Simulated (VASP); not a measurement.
# TlBr (Pm-3m) in VASP: notebook

Aim: see how the results for TlBr move with the level of theory and the settings. Levels: r2SCAN, HSE06. Tasks: single point.

Program: VASP 6.6.1. These are calculated values, not measurements. Logs are shortened: lines on timing, memory, paths and dates and some standing lists are left out, and cuts for length are marked.

### Step 1. The cell of the first run

Symmetry: Pm-3m, No. 221, cubic system. The conventional cell has a = 3.946 Å, b = 3.946 Å, c = 3.946 Å, α = 90.00°, β = 90.00°, γ = 90.00°. Tl (site symmetry m-3m) has 8 Br at 3.42 Å and 6 Tl at 3.95 Å within 4.5 Å. Br (site symmetry m-3m) has 8 Tl at 3.42 Å and 6 Br at 3.95 Å within 4.5 Å.

### Step 2. Single point, r2SCAN

The input, POSCAR:

```
TlBr
1.0
    3.9461933087      0.0000000000      0.0000000000
    0.0000000000      3.9461933087      0.0000000000
    0.0000000000      0.0000000000      3.9461933087
Tl Br
1 1
Direct
    0.0000000000      0.0000000000      0.0000000000
    0.5000000000      0.5000000000      0.5000000000
```

The input, INCAR.step1:

```
SYSTEM = TlBr
PREC = Accurate
ENCUT = 550
ISMEAR = 0
SIGMA = 0.01
LREAL = .FALSE.
LASPH = .TRUE.
NELM = 120
NBANDS = 17
GGA = PE
ALGO = Normal
EDIFF = 1E-5
LWAVE = .TRUE.
LCHARG = .FALSE.
GGA_COMPAT = .FALSE.
```

The input, INCAR.step2:

```
SYSTEM = TlBr
PREC = Accurate
ENCUT = 550
EDIFF = 1E-6
ISMEAR = 0
SIGMA = 0.01
LREAL = .FALSE.
LASPH = .TRUE.
NELM = 120
ALGO = Normal
ISIF = 2
LWAVE = .FALSE.
LCHARG = .FALSE.
METAGGA = R2SCAN
LMIXTAU = .TRUE.
NBANDS = 17
ISTART = 1
GGA_COMPAT = .FALSE.
```

The input, KPOINTS:

```
regular mesh
0
G
  4 4 4
  0 0 0
```

Potentials or basis: VASP PAW PBE potentials, release 64 (Tl_d, Br).

The run is started by

```console
> cat potpaw_PBE.64/Tl_d/POTCAR potpaw_PBE.64/Br/POTCAR > POTCAR
> cp INCAR.step1 INCAR
> mpirun -np 1 vasp_std > vasp.out
> cp INCAR.step2 INCAR
> mpirun -np 1 vasp_std > vasp.out
```

OUTCAR:

```text
SYSTEM = TlBr
   PREC = Accurate
   ENCUT = 550
   EDIFF = 1E-6
   ISMEAR = 0
   LREAL = .FALSE.
   LASPH = .TRUE.
   NELM = 120
   ISIF = 2
   METAGGA = R2SCAN
   ISTART = 1

 ion  position               nearest neighbor table
   1  0.000  0.000  0.000-   2 3.42   2 3.42   2 3.42   2 3.42   2 3.42   2 3.42   2 3.42   2 3.42

   2  0.500  0.500  0.500-   1 3.42   1 3.42   1 3.42   1 3.42   1 3.42   1 3.42   1 3.42   1 3.42

  LATTYP: Found a simple cubic cell.
 ALAT       =     3.9461933087

  Lattice vectors:

 A1 = (   3.9461933087,   0.0000000000,   0.0000000000)
 A2 = (   0.0000000000,   3.9461933087,   0.0000000000)
 A3 = (   0.0000000000,   0.0000000000,   3.9461933087)

Analysis of symmetry for initial positions (statically):
=====================================================================
 Subroutine PRICEL returns:
 Original cell was already a primitive cell.

 Routine SETGRP: Setting up the symmetry group for a
 simple cubic supercell.

 Subroutine GETGRP returns: Found 48 space group operations
 (whereof 48 operations were pure point group operations)
 out of a pool of 48 trial point group operations.

The static configuration has the point symmetry O_h .

Analysis of symmetry for dynamics (positions and initial velocities):
=====================================================================
 Subroutine PRICEL returns:
 Original cell was already a primitive cell.

 Routine SETGRP: Setting up the symmetry group for a
 simple cubic supercell.

 Subroutine GETGRP returns: Found 48 space group operations
 (whereof 48 operations were pure point group operations)
 out of a pool of 48 trial point group operations.

The dynamic configuration has the point symmetry O_h .

 Subroutine INISYM returns: Found 48 space group operations
 (whereof 48 operations are pure point group operations),
 and found     1 'primitive' translations

----------------------------------------------------------------------------------------

                                     Primitive cell

  volume of cell :      61.4519

  direct lattice vectors                    reciprocal lattice vectors
     3.946193309  0.000000000  0.000000000     0.253408772  0.000000000  0.000000000
     0.000000000  3.946193309  0.000000000     0.000000000  0.253408772  0.000000000
     0.000000000  0.000000000  3.946193309     0.000000000  0.000000000  0.253408772

  length of vectors
     3.946193309  3.946193309  3.946193309     0.253408772  0.253408772  0.253408772

  position of ions in fractional coordinates (direct lattice)
     0.000000000  0.000000000  0.000000000
     0.500000000  0.500000000  0.500000000

  ion indices of the primitive-cell ions
   primitive index   ion index
                 1           1
                 2           2

----------------------------------------------------------------------------------------

 KPOINTS: regular mesh

Automatic generation of k-mesh.
 Grid dimensions read from file:
 generate k-points for:    4    4    4

 Generating k-lattice:

  Cartesian coordinates                     Fractional coordinates (reciprocal lattice)
     0.063352193  0.000000000  0.000000000     0.250000000  0.000000000  0.000000000
     0.000000000  0.063352193  0.000000000     0.000000000  0.250000000  0.000000000
     0.000000000  0.000000000  0.063352193     0.000000000  0.000000000  0.250000000

  Length of vectors
     0.063352193  0.063352193  0.063352193

  Shift w.r.t. Gamma in fractional coordinates (k-lattice)
     0.000000000  0.000000000  0.000000000

 Subroutine IBZKPT returns following result:
 ===========================================

 Found     10 irreducible k-points:

 Following reciprocal coordinates:
            Coordinates               Weight
  0.000000  0.000000  0.000000      1.000000
  0.250000  0.000000  0.000000      6.000000
  0.500000  0.000000  0.000000      3.000000
  0.250000  0.250000  0.000000     12.000000
  0.500000  0.250000  0.000000     12.000000
  0.500000  0.500000  0.000000      3.000000
  0.250000  0.250000  0.250000      8.000000
  0.500000  0.250000  0.250000     12.000000
  0.500000  0.500000  0.250000      6.000000
  0.500000  0.500000  0.500000      1.000000
   k-points           NKPTS =     10   k-points in BZ     NKDIM =     10   number of bands    NBANDS=     17
   number of dos      NEDOS =    301   number of ions     NIONS =      2
   total plane-waves  NPLWV =  27000
   dimension x,y,z NGX =    30 NGY =   30 NGZ =   30
   dimension x,y,z NGXF=    60 NGYF=   60 NGZF=   60
   ions per type =               1   1
   NGX,Y,Z   is equivalent  to a cutoff of  12.64, 12.64, 12.64 a.u.
   NGXF,Y,Z  is equivalent  to a cutoff of  25.28, 25.28, 25.28 a.u.
 SYSTEM =  TlBr
   PREC   = accura    normal or accurate (medium, high low for compatibility)
   ISTART =      1    job   : 0-new  1-cont  2-samecut
   ICHARG =      0    charge: 1-file 2-atom 10-const
   ISPIN  =      1    spin polarized calculation?
   LNONCOLLINEAR =      F non collinear calculations
   LSORBIT =      F    spin-orbit coupling
   LASPH  =      T    aspherical Exc in radial PAW
   ENCUT  =  550.0 eV  40.42 Ry    6.36 a.u.   7.55  7.55  7.55*2*pi/ulx,y,z
   NELM   =    120;   NELMIN=  2; NELMDL=  0     # of ELM steps
   EDIFF  = 0.1E-05   stopping-criterion for ELM
   LREAL  =      F    real-space projection
   EDIFFG = 0.1E-04   stopping-criterion for IOM
   NSW    =      0    number of steps for IOM
   IBRION =     -1    ionic relax: 0-MD 1-quasi-New 2-CG
   NFREE  =      0    steps in history (QN), initial steepest desc. (CG)
   ISIF   =      2    stress and relaxation
   ISYM   =      2    0-nonsym 1-usesym 2-fastsym
   POTIM  = 0.5000    time-step for ionic-motion
   TEBEG  =    0.0;   TEEND  =   0.0 temperature during run
   PSTRESS=    0.0 pullay stress
   NELECT =      20.0000    total number of electrons
   NUPDOWN=      -1.0000    fix difference up-down
   EMIN   =  10.00;   EMAX   =-10.00  energy-range for DOS
   EFERMI =   0.00;   METHOD = LEGACY
   ISMEAR =     0;   SIGMA  =   0.01  broadening in eV -4-tet -1-fermi 0-gaus
   EFERMI_NEDOS =   21; number of points for ismear=-14 and -15
   IALGO  =     38    algorithm
   IMIX   =      4    mixing-type and parameters
     AMIX     =   0.40;   BMIX     =  1.00
     AMIX_MAG =   1.60;   BMIX_MAG =  1.00
  volume/ion in A,a.u.               =      30.73       207.35
  Fermi-wavevector in a.u.,A,eV,Ry     =   1.126090  2.128002 17.253261  1.268079
  Thomas-Fermi vector in A             =   2.262770
   LORBIT       =      0    0 simple, 1 ext, 2 COOP (PROOUT), +10 PAW based schemes
   METAGGA = R2SCAN    functional components
   LHFCALC =     F    Hartree Fock is set to
   AEXX    =    0.0000 exact exchange contribution
   IVDW    =     0    specifies the selected vdW correction
   LEPSILON=     F    determine dielectric tensor
   LRPA    =     F    only Hartree local field effects (RPA)
 non-spin polarized calculation
 Gauss-broadening in eV      SIGMA  =   0.01
  energy-cutoff  :      550.00
  volume of cell :       61.45
 maximum number of plane-waves:      1856
   NGX = 15   NGY = 15   NGZ = 15

 number of electron      20.0000001 magnetization

 Free energy of the ion-electron system (eV)
  ---------------------------------------------------
  ext. energy  EPLUGINS =         0.00000000
  ---------------------------------------------------
  free energy    TOTEN  =       -68.36364256 eV

  energy without entropy =      -68.36364256  energy(sigma->0) =      -68.36364256

 E-fermi :   2.4426     XC(G=0):  -9.5535

 val. band max:        2.3732446788   @ k =   0.5000   0.0000   0.0000
 cond. band min:       4.6030638443   @ k =   0.5000   0.0000   0.0000
 fundamental gap:      2.2298191655
 Fermi energy:         2.4425641307

 k-point     1 :       0.0000    0.0000    0.0000
  band No.  band energies     occupation
      1     -12.0177      2.00000
      2      -8.1564      2.00000
      3      -8.1564      2.00000
      4      -7.9610      2.00000
      5      -7.9610      2.00000
      6      -7.9610      2.00000
[... 9 lines left out ...]
     16      14.5624      0.00000
     17      16.5635      0.00000

 k-point     2 :       0.2500    0.0000    0.0000
  band No.  band energies     occupation
      1     -11.8903      2.00000
      2      -8.1509      2.00000
      3      -8.0861      2.00000
      4      -7.9942      2.00000
      5      -7.9942      2.00000
      6      -7.9580      2.00000
[... 9 lines left out ...]
     16      15.1812      0.00000
     17      16.4010      0.00000

 k-point     3 :       0.5000    0.0000    0.0000
  band No.  band energies     occupation
      1     -11.7535      2.00000
      2      -8.1454      2.00000
      3      -8.0269      2.00000
      4      -8.0269      2.00000
      5      -8.0196      2.00000
      6      -7.9551      2.00000
[... 9 lines left out ...]
     16      16.6101      0.00000
     17      16.6369      0.00000

 k-point     4 :       0.2500    0.2500    0.0000
  band No.  band energies     occupation
      1     -11.7930      2.00000
      2      -8.1154      2.00000
      3      -8.0401      2.00000
      4      -7.9973      2.00000
      5      -7.9914      2.00000
      6      -7.9841      2.00000
[... 9 lines left out ...]
     16      13.9148      0.00000
     17      14.4235      0.00000

 k-point     5 :       0.5000    0.2500    0.0000
  band No.  band energies     occupation
      1     -11.6913      2.00000
      2      -8.1019      2.00000
      3      -8.0171      2.00000
      4      -7.9951      2.00000
      5      -7.9813      2.00000
      6      -7.9736      2.00000
[... 9 lines left out ...]
     16      14.5135      0.00000
     17      15.3069      0.00000

 k-point     6 :       0.5000    0.5000    0.0000
  band No.  band energies     occupation
      1     -11.6279      2.00000
      2      -8.0777      2.00000
      3      -8.0073      2.00000
      4      -8.0073      2.00000
      5      -7.9560      2.00000
      6      -7.9096      2.00000
[... 9 lines left out ...]
     16      13.5209      0.00000
     17      13.5209      0.00000

 k-point     7 :       0.2500    0.2500    0.2500
  band No.  band energies     occupation
      1     -11.7033      2.00000
      2      -8.0393      2.00000
      3      -8.0393      2.00000
      4      -8.0219      2.00000
      5      -8.0219      2.00000
      6      -7.9704      2.00000
[... 9 lines left out ...]
     16      14.2159      0.00000
     17      16.8235      0.00000

 k-point     8 :       0.5000    0.2500    0.2500
  band No.  band energies     occupation
      1     -11.6098      2.00000
      2      -8.0667      2.00000
      3      -8.0305      2.00000
      4      -8.0213      2.00000
      5      -7.9820      2.00000
      6      -7.9561      2.00000
[... 9 lines left out ...]
     16      14.0929      0.00000
     17      17.6210      0.00000

 k-point     9 :       0.5000    0.5000    0.2500
  band No.  band energies     occupation
      1     -11.5248      2.00000
      2      -8.0586      2.00000
      3      -8.0586      2.00000
      4      -8.0279      2.00000
      5      -7.9921      2.00000
      6      -7.9080      2.00000
[... 9 lines left out ...]
     16      15.0524      0.00000
     17      17.8951      0.00000

 k-point    10 :       0.5000    0.5000    0.5000
  band No.  band energies     occupation
      1     -11.4144      2.00000
      2      -8.1083      2.00000
      3      -8.1083      2.00000
      4      -8.1083      2.00000
      5      -7.9065      2.00000
      6      -7.9065      2.00000
[... 9 lines left out ...]
     16      16.2751      0.00000
     17      19.8858      0.00000

------------------------ aborting loop because EDIFF is reached ----------------------------------------

  FORCE on cell =-STRESS in cart. coord.  units (eV):
  Direction    XX          YY          ZZ          XY          YZ          ZX
  --------------------------------------------------------------------------------------
  -------------------------------------------------------------------------------------
  Total        0.4281287      0.4281287      0.4281287      0.0000000      0.0000000     -0.0000000
  in kB       11.1622015     11.1622015     11.1622015      0.0000000      0.0000000     -0.0000000
  external PRESSURE =      11.1622015 kB  Pullay stress =       0.0000000 kB

 VOLUME and BASIS-vectors are now :
 -----------------------------------------------------------------------------
  energy-cutoff  :      550.00
  volume of cell :       61.45
      direct lattice vectors                 reciprocal lattice vectors
     3.946193309  0.000000000  0.000000000     0.253408772  0.000000000  0.000000000
     0.000000000  3.946193309  0.000000000     0.000000000  0.253408772  0.000000000
     0.000000000  0.000000000  3.946193309     0.000000000  0.000000000  0.253408772

 POSITION                                       TOTAL-FORCE (eV/Angst)
 -----------------------------------------------------------------------------------
      0.00000      0.00000      0.00000         0.000000      0.000000      0.000000
      1.97310      1.97310      1.97310         0.000000      0.000000      0.000000
 -----------------------------------------------------------------------------------
    total drift:                                0.000000     -0.000000     -0.000000

  FREE ENERGIE OF THE ION-ELECTRON SYSTEM (eV)
  ---------------------------------------------------
  free  energy   TOTEN  =       -68.3636425575 eV

  energy  without entropy=      -68.3636425575  energy(sigma->0) =      -68.36364256
```

Wall time 82 s (1 thread of Intel Xeon 8259CL, shared host); peak memory 0.14 GiB.

Results:

* Free energy: -68.3636 eV
* Pressure: 1.1 GPa
* Band gap on the k mesh: 2.23 eV

Caveat: the PAW data sets were made with another functional, which shifts forces and pressure a little; spin-orbit coupling is left out, which moves the levels of the heavy elements. A k mesh can miss the band edges.

(Continued in part 2 of 2.)
